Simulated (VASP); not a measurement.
# Li2O (I4/mmm) in VASP: further runs

Runs on Li2O. Level: PBEsol. Tasks: single point.

All numbers are computed with VASP 6.6.1; they aren't measurements. Logs are shortened: lines on timing, memory, paths and dates and some standing lists are left out, and cuts for length are marked.

## Step 1: The cell of the first run

Symmetry: I4/mmm, No. 139, tetragonal system. Conventional cell: a = 3.233 Å, b = 3.233 Å, c = 4.619 Å, α = 90.00°, β = 90.00°, γ = 90.00°. Within 2.6 Å of Li (site symmetry -4m2) lie 4 O at 1.99 Å and 6 Li at 2.29 to 2.31 Å. O (site symmetry 4/mmm) has 8 Li at 1.99 Å within 2.6 Å.

## Step 2: Single point, PBEsol (equal xx and yy strain of -1 %)

The input, INCAR:

```
ALGO = Normal ; EDIFF = 1E-6
ENCUT = 750 ; GGA = PS
GGA_COMPAT = F ; ISIF = 2
ISMEAR = -1 ; LASPH = T
LCHARG = F ; LREAL = F
LWAVE = F ; NBANDS = 13
NELM = 120 ; PREC = Accurate
SIGMA = 0.03
```

The input, KPOINTS:

```
k-points
0
Gamma
  9 9 9
```

The input, POSCAR:

```
Li2O
1.0
    0.0000000000      2.2864050000      2.3095000000
    2.2864050000      0.0000000000      2.3095000000
    2.2864050000      2.2864050000      0.0000000000
Li O
2 1
Direct
    0.2500000000      0.2500000000      0.2500000000
    0.7500000000      0.7500000000      0.7500000000
    0.0000000000      0.0000000000      0.0000000000
```

Potentials or basis: VASP PAW PBE potentials, release 64 (Li_sv, O).

Run with:

```sh
> cat potpaw_PBE.64/Li_sv/POTCAR potpaw_PBE.64/O/POTCAR > POTCAR
> mpirun -np 1 vasp_std > vasp.out
```

OUTCAR:

```text
EDIFF = 1E-6
   ENCUT = 750
   GGA = PS
   ISIF = 2
   ISMEAR = -1
   LASPH = T
   LREAL = F
   NELM = 120
   PREC = Accurate

 ion  position               nearest neighbor table
   1  0.250  0.250  0.250-   3 1.99   3 1.99   3 1.99   3 1.99   2 2.29   2 2.29   2 2.29   2 2.29
                             2 2.31   2 2.31
   2  0.750  0.750  0.750-   3 1.99   3 1.99   3 1.99   3 1.99   1 2.29   1 2.29   1 2.29   1 2.29
                             1 2.31   1 2.31
   3  0.000  0.000  0.000-   2 1.99   1 1.99   2 1.99   1 1.99   2 1.99   2 1.99   1 1.99   1 1.99

  LATTYP: Found a body centered tetragonal cell.
 ALAT       =     3.2334649601
 C/A-ratio  =     1.4284985479

  Lattice vectors:

 A1 = (  -2.2864050000,   0.0000000000,   2.3095000000)
 A2 = (   2.2864050000,   0.0000000000,   2.3095000000)
 A3 = (   0.0000000000,   2.2864050000,  -2.3095000000)

Analysis of symmetry for initial positions (statically):
=====================================================================
 Subroutine PRICEL returns:
 Original cell was already a primitive cell.

 Routine SETGRP: Setting up the symmetry group for a
 body centered tetragonal supercell.

 Subroutine GETGRP returns: Found 16 space group operations
 (whereof 16 operations were pure point group operations)
 out of a pool of 16 trial point group operations.

The static configuration has the point symmetry D_4h.

Analysis of symmetry for dynamics (positions and initial velocities):
=====================================================================
 Subroutine PRICEL returns:
 Original cell was already a primitive cell.

 Routine SETGRP: Setting up the symmetry group for a
 body centered tetragonal supercell.

 Subroutine GETGRP returns: Found 16 space group operations
 (whereof 16 operations were pure point group operations)
 out of a pool of 16 trial point group operations.

The dynamic configuration has the point symmetry D_4h.

 Subroutine INISYM returns: Found 16 space group operations
 (whereof 16 operations are pure point group operations),
 and found     1 'primitive' translations

----------------------------------------------------------------------------------------

                                     Primitive cell

  volume of cell :      24.1465

  direct lattice vectors                    reciprocal lattice vectors
     0.000000000  2.286405000  2.309500000    -0.218683916  0.218683916  0.216497077
     2.286405000  0.000000000  2.309500000     0.218683916 -0.218683916  0.216497077
[... 100 lines left out ...]
   EMIN   =  10.00;   EMAX   =-10.00  energy-range for DOS
   EFERMI =   0.00;   METHOD = LEGACY
   ISMEAR =    -1;   SIGMA  =   0.03  broadening in eV -4-tet -1-fermi 0-gaus
   EFERMI_NEDOS =   21; number of points for ismear=-14 and -15
   IALGO  =     38    algorithm
   IMIX   =      4    mixing-type and parameters
     AMIX     =   0.40;   BMIX     =  1.00
     AMIX_MAG =   1.60;   BMIX_MAG =  1.00
  volume/ion in A,a.u.               =       8.05        54.32
  Fermi-wavevector in a.u.,A,eV,Ry     =   1.296733  2.450470 22.878412  1.681516
  Thomas-Fermi vector in A             =   2.428170
   LORBIT       =      0    0 simple, 1 ext, 2 COOP (PROOUT), +10 PAW based schemes
   GGA     = PS    functional components
   LHFCALC =     F    Hartree Fock is set to
   AEXX    =    0.0000 exact exchange contribution
   IVDW    =     0    specifies the selected vdW correction
   LEPSILON=     F    determine dielectric tensor
   LRPA    =     F    only Hartree local field effects (RPA)
 non-spin polarized calculation
  energy-cutoff  :      750.00
  volume of cell :       24.15
 maximum number of plane-waves:      1140
 NGX is ok and might be reduce to    30
   NGX = 15   NGY = 15   NGZ = 15

 number of electron      12.0000003 magnetization

 Free energy of the ion-electron system (eV)
  ---------------------------------------------------
  ext. energy  EPLUGINS =         0.00000000
  ---------------------------------------------------
  free energy    TOTEN  =       -14.75607888 eV

  energy without entropy =      -14.75607888  energy(sigma->0) =      -14.75607888

 E-fermi :   2.0553     XC(G=0): -10.0096

 val. band max:        1.3399739736   @ k =   0.0000   0.0000   0.0000
 cond. band min:       6.2875131556   @ k =   0.4444   0.0000   0.4444
 fundamental gap:      4.9475391820
 Fermi energy:         2.0553457951

 k-point     1 :       0.0000    0.0000    0.0000
  band No.  band energies     occupation
      1     -40.9025      2.00000
      2     -40.5286      2.00000
      3     -14.0578      2.00000
      4       1.3084      2.00000
      5       1.3400      2.00000
      6       1.3400      2.00000
      7       6.6348      0.00000
      8      13.2172      0.00000
      9      13.2172      0.00000
     10      13.3104      0.00000
     11      20.1452      0.00000
     12      20.4900      0.00000
     13      20.4900      0.00000
[... 354 lines left out ...]
  band No.  band energies     occupation
      1     -40.7657      2.00000
      2     -40.6239      2.00000
      3     -13.8034      2.00000
      4      -0.2975      2.00000
      5      -0.0327      2.00000
      6      -0.0327      2.00000
      7       6.3141      0.00000
      8      14.8864      0.00000
      9      14.8864      0.00000
     10      15.9683      0.00000
     11      17.0967      0.00000
     12      21.6459      0.00000
     13      25.0300      0.00000

 [... further k-points ...]

------------------------ aborting loop because EDIFF is reached ----------------------------------------

  FORCE on cell =-STRESS in cart. coord.  units (eV):
  Direction    XX          YY          ZZ          XY          YZ          ZX
  --------------------------------------------------------------------------------------
  -------------------------------------------------------------------------------------
  Total        0.0427259      0.0427259     -0.2432574      0.0000000     -0.0000000      0.0000000
  in kB        2.8349647      2.8349647    -16.1406982      0.0000000     -0.0000000      0.0000000
  external PRESSURE =      -3.4902563 kB  Pullay stress =       0.0000000 kB

 VOLUME and BASIS-vectors are now :
 -----------------------------------------------------------------------------
  energy-cutoff  :      750.00
  volume of cell :       24.15
      direct lattice vectors                 reciprocal lattice vectors
     0.000000000  2.286405000  2.309500000    -0.218683916  0.218683916  0.216497077
     2.286405000  0.000000000  2.309500000     0.218683916 -0.218683916  0.216497077
     2.286405000  2.286405000  0.000000000     0.218683916  0.218683916 -0.216497077

 POSITION                                       TOTAL-FORCE (eV/Angst)
 -----------------------------------------------------------------------------------
      1.14320      1.14320      1.15475         0.000000     -0.000000      0.000000
      3.42961      3.42961      3.46425        -0.000000     -0.000000     -0.000000
      0.00000      0.00000      0.00000        -0.000000      0.000000     -0.000000
 -----------------------------------------------------------------------------------
    total drift:                                0.000000     -0.000000      0.000000

  FREE ENERGIE OF THE ION-ELECTRON SYSTEM (eV)
  ---------------------------------------------------
  free  energy   TOTEN  =       -14.7560788774 eV

  energy  without entropy=      -14.7560788774  energy(sigma->0) =      -14.75607888
```

Wall time 21 s (1 thread of Intel Xeon 6975P-C (Granite Rapids), shared host); peak memory 0.18 GiB.

Results:

- Free energy: -14.7561 eV
- Pressure: -0.3 GPa
- Band gap on the k mesh: 4.95 eV, indirect (least direct gap 5.29 eV)

Stress tensor (GPa, compression positive):
```
 0.28  0.00  0.00
 0.00  0.28  0.00
 0.00  0.00 -1.61
```

Levels at points of the mesh, in eV from the valence-band top:
| k point | band 3 | band 4 | band 5 | band 6 | band 7 | band 8 | band 9 | band 10 |
| --- | --- | --- | --- | --- | --- | --- | --- | --- |
| (0.00, 0.00, 0.00) | -15.40 | -0.03 | 0.00 | 0.00 | 5.29 | 11.88 | 11.88 | 11.97 |

Caveat: the cell differs from its parent crystal (equal xx and yy strain of -1 %); the PAW data sets were made with another functional, which shifts forces and pressure a little.

## Step 3: Single point, PBEsol (equal xx and yy strain of +1 %)

The input, INCAR:

```
SYSTEM = Li2O
ALGO = Normal
EDIFF = 1E-6
ENCUT = 750
GGA = PS
GGA_COMPAT = .False.
ISIF = 2
ISMEAR = -1
LASPH = .True.
LCHARG = .True.
LELF = .True.
LREAL = .False.
LVHAR = .True.
LWAVE = .False.
NBANDS = 13
NELM = 120
PREC = Accurate
SIGMA = 0.03
```

The input, KPOINTS:

```
k-points
0
Gamma
  9 9 9
  0 0 0
```

The input, POSCAR:

```
Li2O
1.0
    0.0000000000      2.3325950000      2.3095000000
    2.3325950000      0.0000000000      2.3095000000
    2.3325950000      2.3325950000      0.0000000000
Li O
2 1
Direct
    0.2500000000      0.2500000000      0.2500000000
    0.7500000000      0.7500000000      0.7500000000
    0.0000000000      0.0000000000      0.0000000000
```

Potentials or basis: VASP PAW PBE potentials, release 64 (Li_sv, O).

Run with:

```sh
> cat potpaw_PBE.64/Li_sv/POTCAR potpaw_PBE.64/O/POTCAR > POTCAR
> mpirun -np 1 vasp_std > vasp.out
```

Wall time 21 s (1 thread of Intel Xeon 6975P-C (Granite Rapids), shared host); peak memory 0.18 GiB.

Results (log left out):

```yaml
Free_energy: -14.7463 eV
Pressure: -3.4 GPa
Band_gap_on_the_k_mesh: 4.85 eV, indirect (least direct gap 5.00 eV)
```

Stress tensor (GPa, compression positive):
```
-4.02  0.00  0.00
 0.00 -4.02  0.00
 0.00  0.00 -2.23
```

Levels at points of the mesh, in eV from the valence-band top:
```tsv
k point	band 4	band 5	band 6	band 7	band 8	band 9
(0.00, 0.00, 0.00)	-0.03	-0.03	0.00	5.00	11.62	11.71
```

Caveat: the cell differs from its parent crystal (equal xx and yy strain of +1 %); the PAW data sets were made with another functional, which shifts forces and pressure a little. A k mesh can miss the band edges.

## Step 4: Single point, PBEsol (equal xx and yy strain of +2 %)

The input, INCAR:

```
SYSTEM = Li2O
  PREC = Accurate
  ENCUT = 750
  EDIFF = 1E-6
  ISMEAR = -1
  SIGMA = 0.03
  LREAL = .False.
  LASPH = .True.
  NELM = 120
  ALGO = Normal
  ISIF = 2
  LWAVE = .False.
  LCHARG = .True.
  GGA = PS
  LELF = .True.
  LVHAR = .True.
  NBANDS = 13
  GGA_COMPAT = .False.
```

The input, KPOINTS:

```
Automatic mesh
0
Gamma
  9 9 9
  0 0 0
```

The input, POSCAR:

```
Li2O
1.0
    0.0000000000      2.3556900000      2.3095000000
    2.3556900000      0.0000000000      2.3095000000
    2.3556900000      2.3556900000      0.0000000000
Li O
2 1
Direct
    0.2500000000      0.2500000000      0.2500000000
    0.7500000000      0.7500000000      0.7500000000
    0.0000000000      0.0000000000      0.0000000000
```

Run with:

```sh
> cat potpaw_PBE.64/Li_sv/POTCAR potpaw_PBE.64/O/POTCAR > POTCAR
> mpirun -np 1 vasp_std > vasp.out
```

Wall time 26 s (1 thread of Intel Xeon 6975P-C (Granite Rapids), shared host); peak memory 0.18 GiB.

The run converged. Its results:

```yaml
Free_energy: -14.7317 eV
Pressure: -4.8 GPa
Band_gap_on_the_k_mesh: 4.78 eV, indirect (least direct gap 4.84 eV)
```

Stress tensor (GPa, compression positive):
```
-5.93  0.00  0.00
 0.00 -5.93  0.00
 0.00  0.00 -2.45
```

Levels at points of the mesh, in eV from the valence-band top:
```csv
k point,band 3,band 4,band 5,band 6,band 7,band 8,band 9,band 10
"(0.00, 0.00, 0.00)",-15.33,-0.06,-0.06,0.00,4.84,11.43,11.61,11.61
```

Caveat: the cell differs from its parent crystal (equal xx and yy strain of +2 %); the PAW data sets were made with another functional, which shifts forces and pressure a little.

## Step 5: Overview

| cell | gap on the mesh (eV) | pressure (GPa) |
| --- | --- | --- |
| a = 3.250, b = 3.250, c = 3.233 Å, angles 60.2, 60.2, 59.7°, 3 atoms | 4.95 | -0.3 |
| a = 3.282, b = 3.282, c = 3.299 Å, angles 59.8, 59.8, 60.3°, 3 atoms | 4.85 | -3.4 |
| a = 3.299, b = 3.299, c = 3.331 Å, angles 59.7, 59.7, 60.7°, 3 atoms | 4.78 | -4.8 |

Alike in all rows: task single point; level PBEsol; potentials or basis VASP PAW PBE potentials, release 64 (Li_sv, O); no spin polarisation; k mesh 9 × 9 × 9; cutoff (eV) 750; smearing fermi-dirac 0.03 eV.

Caveats: the PAW data sets were made with another functional, which shifts forces and pressure a little.

Absolute energies hang on the potentials; compare differences alone.
